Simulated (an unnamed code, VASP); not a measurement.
## One calculation of Hf, two programs

```
Hf
1.0
     3.11559    0.00000    0.00000
    -1.55780    2.69818    0.00000
     0.00000    0.00000    4.96029
Hf
2
Cartesian
  0.0000 1.7988 1.2401
  1.5578 0.8994 3.7202
```

Alike in both runs: functional LDA; k mesh 12 × 12 × 8; occupations fermi-dirac, width 0.15 eV; no spin polarisation.

The unnamed code relaxed the structure, and its values are those at the end. VASP's run is a single point on that final structure, the one shown.

|  | VASP | unnamed code |
| --- | --- | --- |
| version | VASP 6.6.1 | unnamed code |
| potentials or method | VASP PAW LDA potentials, release 64 (Hf_pv), cutoff 520 eV | scalar-relativistic, plane waves, PAW |
| valence electrons in the cell | 20 | 52 |

The unnamed code gave:

* gap on the k mesh at the Fermi level (eV): none
* pressure (GPa): 0.0

Q: Which values does VASP return?

A: gap on the k mesh at the Fermi level (eV): none; pressure (GPa): 0.1.

LDA's correlation is that of Perdew and Zunger in VASP and of Perdew and Wang (1992) in the unnamed code. A gap of «none» marks a metal or a gap that the smearing closes. VASP's potentials hold 20 valence electrons a cell and the unnamed code's 52, so a difference there can come from the potentials and not from the codes.

Neither program's run includes spin-orbit coupling.

Time and hardware:

|  | unnamed code | VASP |
| --- | --- | --- |
| wall time | 6 s | not given |
| run on | 4 threads | 1 core |
| processor | Arm Neoverse V2 | Intel Xeon 6975P-C (Granite Rapids) |
| launch command | `dft run input.yaml --threads 4 --pin off --max-ram 10240MiB --backend cpu --events-out ev --progress --plain --runs-dir out` | `mpirun -np 1 vasp_std > vasp.out` |

Each run was timed once on a shared host, so it is rough. The unnamed code's time covers its whole relaxation, of 4 steps. The unnamed code was a development build. These times show the scale of the cost.
